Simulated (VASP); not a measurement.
# WC (P-6m2) in VASP: single point with PBE

Aim: the single point of WC with PBE.

All numbers are computed with VASP 6.6.1; they aren't measurements. Logs are shortened: lines on timing, memory, paths and dates and some standing lists are left out, and cuts for length are marked.

## Step 1: The cell of the first run

Symmetry: P-6m2, No. 187, hexagonal system. Conventional cell: a = 2.922 Å, b = 2.922 Å, c = 2.846 Å, α = 90.00°, β = 90.00°, γ = 120.00°. Within 3.0 Å of W (site symmetry -6m2) lie 6 C at 2.21 Å and 8 W at 2.85 to 2.92 Å. Within 3.0 Å of C (site symmetry -6m2) lie 6 W at 2.21 Å and 8 C at 2.85 to 2.92 Å.

## Step 2: Single point, PBE

The input, INCAR:

```
PREC = Accurate ; ENCUT = 600
EDIFF = 1E-6 ; ISMEAR = 1
SIGMA = 0.1 ; LREAL = F
LASPH = T ; NELM = 120
ALGO = Normal ; ISIF = 2
LWAVE = F ; LCHARG = F
GGA = PE ; NBANDS = 16
GGA_COMPAT = F
```

The input, KPOINTS:

```
regular mesh
0
Gamma
  15 15 14
```

The input, POSCAR:

```
WC
1.0
    2.9220740598      0.0000000000      0.0000000000
   -1.4610370299      2.5305903675      0.0000000000
    0.0000000000      0.0000000000      2.8463241187
W C
1 1
Direct
    0.0000000000      0.0000000000      0.0000000000
    0.6666666667      0.3333333333      0.5000000000
```

Potentials or basis: VASP PAW PBE potentials, release 64 (W_sv, C).

On the command line:

```sh
$ cat potpaw_PBE.64/W_sv/POTCAR potpaw_PBE.64/C/POTCAR > POTCAR
$ mpirun -np 1 vasp_std > vasp.out
```

OUTCAR:

```text
PREC = Accurate
   ENCUT = 600
   EDIFF = 1E-6
   ISMEAR = 1
   LREAL = F
   LASPH = T
   NELM = 120
   ISIF = 2
   GGA = PE

 ion  position               nearest neighbor table
   1  0.000  0.000  0.000-   2 2.21   2 2.21   2 2.21   2 2.21   2 2.21   2 2.21
   2  0.667  0.333  0.500-   1 2.21   1 2.21   1 2.21   1 2.21   1 2.21   1 2.21

  LATTYP: Found a hexagonal cell.
 ALAT       =     2.9220740598
 C/A-ratio  =     0.9740766526

  Lattice vectors:

 A1 = (   2.9220740598,   0.0000000000,   0.0000000000)
 A2 = (  -1.4610370299,   2.5305903675,   0.0000000000)
 A3 = (   0.0000000000,   0.0000000000,   2.8463241187)

Analysis of symmetry for initial positions (statically):
=====================================================================
 Subroutine PRICEL returns:
 Original cell was already a primitive cell.

 Routine SETGRP: Setting up the symmetry group for a
 hexagonal supercell.

 Subroutine GETGRP returns: Found 12 space group operations
 (whereof 12 operations were pure point group operations)
 out of a pool of 24 trial point group operations.

The static configuration has the point symmetry D_3h.

Analysis of symmetry for dynamics (positions and initial velocities):
=====================================================================
 Subroutine PRICEL returns:
 Original cell was already a primitive cell.

 Routine SETGRP: Setting up the symmetry group for a
 hexagonal supercell.

 Subroutine GETGRP returns: Found 12 space group operations
 (whereof 12 operations were pure point group operations)
 out of a pool of 24 trial point group operations.

The dynamic configuration has the point symmetry D_3h.

 Subroutine INISYM returns: Found 12 space group operations
 (whereof 12 operations are pure point group operations),
 and found     1 'primitive' translations

----------------------------------------------------------------------------------------

                                     Primitive cell

  volume of cell :      21.0473

  direct lattice vectors                    reciprocal lattice vectors
     2.922074060  0.000000000  0.000000000     0.342222675  0.197582353  0.000000000
    -1.461037030  2.530590367  0.000000000     0.000000000  0.395164707  0.000000000
     0.000000000  0.000000000  2.846324119     0.000000000  0.000000000  0.351330333

  length of vectors
     2.922074060  2.922074060  2.846324119     0.395164707  0.395164707  0.351330333

  position of ions in fractional coordinates (direct lattice)
     0.000000000  0.000000000  0.000000000
     0.666666667  0.333333333  0.500000000

  ion indices of the primitive-cell ions
   primitive index   ion index
                 1           1
                 2           2

----------------------------------------------------------------------------------------

 KPOINTS: regular mesh

Automatic generation of k-mesh.
 Grid dimensions read from file:
 generate k-points for:   15   15   14

 Generating k-lattice:

  Cartesian coordinates                     Fractional coordinates (reciprocal lattice)
     0.022814845  0.013172157  0.000000000     0.066666667  0.000000000  0.000000000
     0.000000000  0.026344314  0.000000000     0.000000000  0.066666667  0.000000000
     0.000000000  0.000000000  0.025095024     0.000000000  0.000000000  0.071428571

  Length of vectors
     0.026344314  0.026344314  0.025095024

  Shift w.r.t. Gamma in fractional coordinates (k-lattice)
     0.000000000  0.000000000  0.000000000

 Subroutine IBZKPT returns following result:
 ===========================================

 Found    216 irreducible k-points:

 Following reciprocal coordinates:
            Coordinates               Weight
  0.000000  0.000000  0.000000      1.000000
  0.066667  0.000000  0.000000      6.000000
  0.133333  0.000000  0.000000      6.000000
  0.200000  0.000000  0.000000      6.000000
  0.266667  0.000000  0.000000      6.000000
  0.333333  0.000000  0.000000      6.000000
[... 16 lines left out ...]
  0.333333  0.200000  0.000000     12.000000
  0.400000  0.200000  0.000000      6.000000
 [... further k-points ...]
   k-points           NKPTS =    216   k-points in BZ     NKDIM =    216   number of bands    NBANDS=     16
   number of dos      NEDOS =    301   number of ions     NIONS =      2
   total plane-waves  NPLWV =  13824
   dimension x,y,z NGX =    24 NGY =   24 NGZ =   24
   dimension x,y,z NGXF=    48 NGYF=   48 NGZF=   48
   ions per type =               1   1
   NGX,Y,Z   is equivalent  to a cutoff of  13.65, 13.65, 14.02 a.u.
   NGXF,Y,Z  is equivalent  to a cutoff of  27.31, 27.31, 28.04 a.u.
 SYSTEM =  unknown system
   PREC   = accura    normal or accurate (medium, high low for compatibility)
   ISTART =      0    job   : 0-new  1-cont  2-samecut
   ICHARG =      2    charge: 1-file 2-atom 10-const
   ISPIN  =      1    spin polarized calculation?
   LNONCOLLINEAR =      F non collinear calculations
   LSORBIT =      F    spin-orbit coupling
   LASPH  =      T    aspherical Exc in radial PAW
   ENCUT  =  600.0 eV  44.10 Ry    6.64 a.u.   5.84  5.84  5.68*2*pi/ulx,y,z
   NELM   =    120;   NELMIN=  2; NELMDL= -5     # of ELM steps
   EDIFF  = 0.1E-05   stopping-criterion for ELM
   LREAL  =      F    real-space projection
[... 7 lines left out ...]
   TEBEG  =    0.0;   TEEND  =   0.0 temperature during run
   PSTRESS=    0.0 pullay stress
   NELECT =      18.0000    total number of electrons
   NUPDOWN=      -1.0000    fix difference up-down
   EMIN   =  10.00;   EMAX   =-10.00  energy-range for DOS
   EFERMI =   0.00;   METHOD = LEGACY
   ISMEAR =     1;   SIGMA  =   0.10  broadening in eV -4-tet -1-fermi 0-gaus
   EFERMI_NEDOS =   21; number of points for ismear=-14 and -15
   IALGO  =     38    algorithm
   IMIX   =      4    mixing-type and parameters
     AMIX     =   0.40;   BMIX     =  1.00
     AMIX_MAG =   1.60;   BMIX_MAG =  1.00
  volume/ion in A,a.u.               =      10.52        71.02
  Fermi-wavevector in a.u.,A,eV,Ry     =   1.553936  2.936514 32.854230  2.414718
  Thomas-Fermi vector in A             =   2.658095
   LORBIT       =      0    0 simple, 1 ext, 2 COOP (PROOUT), +10 PAW based schemes
   GGA     = PE    functional components
   LHFCALC =     F    Hartree Fock is set to
   AEXX    =    0.0000 exact exchange contribution
   IVDW    =     0    specifies the selected vdW correction
   LEPSILON=     F    determine dielectric tensor
   LRPA    =     F    only Hartree local field effects (RPA)
 non-spin polarized calculation
 Methfessel and Paxton  Order N= 1 SIGMA  =   0.10
  energy-cutoff  :      600.00
  volume of cell :       21.05
 maximum number of plane-waves:       720
 NGX is ok and might be reduce to    24

 number of electron      18.0000000 magnetization

 Free energy of the ion-electron system (eV)
  ---------------------------------------------------
  ext. energy  EPLUGINS =         0.00000000
  ---------------------------------------------------
  free energy    TOTEN  =       -22.45035149 eV

  energy without entropy =      -22.45044916  energy(sigma->0) =      -22.45038405

 E-fermi :  10.8517     XC(G=0): -13.7205

 val. band max:       10.8242381579   @ k =   0.3333   0.3333   0.0714
 cond. band min:      10.8525715663   @ k =   0.0667   0.0667   0.3571
 fundamental gap:      0.0283334084
 Fermi energy:        10.8516977964

 k-point     1 :       0.0000    0.0000    0.0000
  band No.  band energies     occupation
      1     -63.1531      2.00000
      2     -27.1282      2.00000
      3     -27.0403      2.00000
      4     -27.0403      2.00000
      5      -3.4645      2.00000
      6       6.6491      2.00000
[... 8 lines left out ...]
     15      25.0960      0.00000
     16      27.4744      0.00000

 k-point     2 :       0.0667    0.0000    0.0000
  band No.  band energies     occupation
      1     -63.1508      2.00000
      2     -27.1238      2.00000
      3     -27.0753      2.00000
      4     -27.0483      2.00000
      5      -3.3497      2.00000
      6       6.6859      2.00000
[... 8 lines left out ...]
     15      24.8524      0.00000
     16      27.7169      0.00000

 k-point     3 :       0.1333    0.0000    0.0000
  band No.  band energies     occupation
      1     -63.1442      2.00000
      2     -27.1734      2.00000
      3     -27.1111      2.00000
      4     -27.0706      2.00000
      5      -3.0181      2.00000
      6       6.5299      2.00000
[... 8 lines left out ...]
     15      24.5234      0.00000
     16      28.4044      0.00000

 k-point     4 :       0.2000    0.0000    0.0000
  band No.  band energies     occupation
      1     -63.1344      2.00000
      2     -27.3153      2.00000
      3     -27.1034      2.00000
      4     -27.0924      2.00000
      5      -2.5062      2.00000
      6       5.9367      2.00000
[... 8 lines left out ...]
     15      24.4970      0.00000
     16      29.2036      0.00000

 k-point     5 :       0.2667    0.0000    0.0000
  band No.  band energies     occupation
      1     -63.1233      2.00000
      2     -27.4748      2.00000
      3     -27.1408      2.00000
      4     -27.0708      2.00000
      5      -1.8723      2.00000
      6       5.2666      2.00000
[... 8 lines left out ...]
     15      24.9842      0.00000
     16      28.7256      0.00000

 k-point     6 :       0.3333    0.0000    0.0000
  band No.  band energies     occupation
      1     -63.1126      2.00000
      2     -27.6239      2.00000
      3     -27.1763      2.00000
      4     -27.0500      2.00000
      5      -1.1977      2.00000
      6       4.6688      2.00000
[... 8 lines left out ...]
     15      25.6429      0.00000
     16      27.3989      0.00000

 k-point     7 :       0.4000    0.0000    0.0000
  band No.  band energies     occupation
      1     -63.1042      2.00000
      2     -27.7383      2.00000
      3     -27.2039      2.00000
      4     -27.0338      2.00000
      5      -0.5959      2.00000
      6       4.2079      2.00000
[... 8 lines left out ...]
     15      24.6771      0.00000
     16      27.8681      0.00000

 k-point     8 :       0.4667    0.0000    0.0000
  band No.  band energies     occupation
      1     -63.0996      2.00000
      2     -27.8001      2.00000
      3     -27.2189      2.00000
      4     -27.0249      2.00000
      5      -0.2223      2.00000
      6       3.9445      2.00000
[... 8 lines left out ...]
     15      23.6760      0.00000
     16      28.6627      0.00000

 k-point     9 :       0.0667    0.0667    0.0000
  band No.  band energies     occupation
      1     -63.1463      2.00000
      2     -27.1407      2.00000
      3     -27.1152      2.00000
      4     -27.0646      2.00000
      5      -3.1264      2.00000
      6       6.6300      2.00000
[... 8 lines left out ...]
     15      24.5983      0.00000
     16      28.1342      0.00000
[... 172 lines left out ...]
 k-point    19 :       0.3333    0.1333    0.0000
  band No.  band energies     occupation
      1     -63.1017      2.00000
      2     -27.7117      2.00000
      3     -27.2790      2.00000
      4     -27.0288      2.00000
      5      -0.3590      2.00000
      6       4.2653      2.00000
[... 8 lines left out ...]
     15      25.3203      0.00000
     16      27.6308      0.00000

 k-point    20 :       0.4000    0.1333    0.0000
  band No.  band energies     occupation
      1     -63.0974      2.00000
      2     -27.7611      2.00000
      3     -27.3005      2.00000
      4     -27.0207      2.00000
      5       0.0060      2.00000
      6       4.0565      2.00000
[... 8 lines left out ...]
     15      24.4776      0.00000
     16      28.2736      0.00000

 k-point    21 :       0.2000    0.2000    0.0000
  band No.  band energies     occupation
      1     -63.1100      2.00000
      2     -27.5909      2.00000
      3     -27.2580      2.00000
      4     -27.0451      2.00000
      5      -0.9909      2.00000
      6       4.7289      2.00000
[... 8 lines left out ...]
     15      25.8623      0.00000
     16      27.4987      0.00000

 k-point    22 :       0.2667    0.2000    0.0000
  band No.  band energies     occupation
      1     -63.1021      2.00000
      2     -27.6609      2.00000
      3     -27.3245      2.00000
      4     -27.0298      2.00000
      5      -0.3816      2.00000
      6       4.4209      2.00000
[... 8 lines left out ...]
     15      26.1316      0.00000
     16      27.2686      0.00000

 k-point    23 :       0.3333    0.2000    0.0000
  band No.  band energies     occupation
      1     -63.0967      2.00000
      2     -27.7046      2.00000
      3     -27.3729      2.00000
      4     -27.0193      2.00000
      5       0.0917      2.00000
      6       4.2304      2.00000
[... 8 lines left out ...]
     15      25.5380      0.00000
     16      27.7953      0.00000

 k-point    24 :       0.4000    0.2000    0.0000
  band No.  band energies     occupation
      1     -63.0948      2.00000
      2     -27.7194      2.00000
      3     -27.3906      2.00000
      4     -27.0157      2.00000
      5       0.2752      2.00000
      6       4.1673      2.00000
[... 8 lines left out ...]
     15      25.0929      0.00000
     16      27.9458      0.00000

 [... further k-points ...]

------------------------ aborting loop because EDIFF is reached ----------------------------------------

  FORCE on cell =-STRESS in cart. coord.  units (eV):
  Direction    XX          YY          ZZ          XY          YZ          ZX
  --------------------------------------------------------------------------------------
  -------------------------------------------------------------------------------------
  Total        0.1101335      0.1101335      0.1449501      0.0000000      0.0000000      0.0000000
  in kB        8.3836396      8.3836396     11.0339695      0.0000000      0.0000000      0.0000000
  external PRESSURE =       9.2670829 kB  Pullay stress =       0.0000000 kB

 VOLUME and BASIS-vectors are now :
 -----------------------------------------------------------------------------
  energy-cutoff  :      600.00
  volume of cell :       21.05
      direct lattice vectors                 reciprocal lattice vectors
     2.922074060  0.000000000  0.000000000     0.342222675  0.197582353  0.000000000
    -1.461037030  2.530590367  0.000000000     0.000000000  0.395164707  0.000000000
     0.000000000  0.000000000  2.846324119     0.000000000  0.000000000  0.351330333

 POSITION                                       TOTAL-FORCE (eV/Angst)
 -----------------------------------------------------------------------------------
      0.00000      0.00000      0.00000        -0.000000      0.000000      0.000000
      1.46104      0.84353      1.42316         0.000000     -0.000000      0.000000
 -----------------------------------------------------------------------------------
    total drift:                                0.000000     -0.000000      0.000000

  FREE ENERGIE OF THE ION-ELECTRON SYSTEM (eV)
  ---------------------------------------------------
  free  energy   TOTEN  =       -22.4503514931 eV

  energy  without entropy=      -22.4504491559  energy(sigma->0) =      -22.45038405
```

It took 39 s on 1 thread of Intel Xeon 8481C, shared host; peak memory 0.21 GiB.

Results:

| Item | Value |
| --- | --- |
| Free energy | -22.4504 eV |
| Pressure | 0.9 GPa |
| Band gap on the k mesh | zero (bands 9 and 10 overlap by 1.20 eV) |

Stress tensor (GPa, compression positive):
```
0.84 0.00 0.00
0.00 0.84 0.00
0.00 0.00 1.10
```

Caveat: spin-orbit coupling is left out, which moves the levels of the heavy elements.

The gap in the log of VASP goes by the Fermi energy; the results here count the filled bands.